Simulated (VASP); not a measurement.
A run of VASP 6.6.1:

File INCAR:

```
SYSTEM = MoS2
PREC     = Accurate       ! precision mode
ENCUT    = 500            ! plane-wave cutoff, eV
EDIFF    = 1E-6           ! SCF threshold, eV
ISMEAR   = 0              ! smearing method
SIGMA    = 0.01           ! smearing width, eV
LREAL    = .False.        ! projectors in reciprocal space
LASPH    = .True.         ! aspherical terms in the spheres
NELM     = 120            ! most SCF steps
ALGO     = Normal         ! electronic algorithm
ISIF     = 2              ! what is computed and relaxed
LWAVE    = .False.        ! write WAVECAR
LCHARG   = .False.        ! write CHGCAR
GGA      = PE             ! functional
NBANDS   = 20             ! bands
GGA_COMPAT= .False.
```

Contents of KPOINTS:

```
Automatic mesh
0
Gamma
  6 6 6
  0 0 0
```

File POSCAR:

```
MoS2
1.0
    1.5875903418      0.9165957112      6.1939280997
   -1.5875903418      0.9165957112      6.1939280997
    0.0000000000     -1.8331914224      6.1939280997
Mo S
1 2
Direct
    0.0000965174      0.0000965174      0.0000965174
    0.2497906780      0.2497906780      0.2497906780
    0.4171128046      0.4171128046      0.4171128046
```

Potentials or basis: VASP PAW PBE potentials, release 64 (Mo_sv, S).

Launch:

```sh
$ cat potpaw_PBE.64/Mo_sv/POTCAR potpaw_PBE.64/S/POTCAR > POTCAR
$ mpirun -np 1 vasp_std > vasp.out
```

Hardware: 1 thread of Intel Xeon 8481C, on a shared host.

Estimate the wall time of this run.

Wall time 78 s on 1 thread of Intel Xeon 8481C, with other jobs on the host, peak memory 0.31 GiB. Counts: scf iterations 14, k points 32.
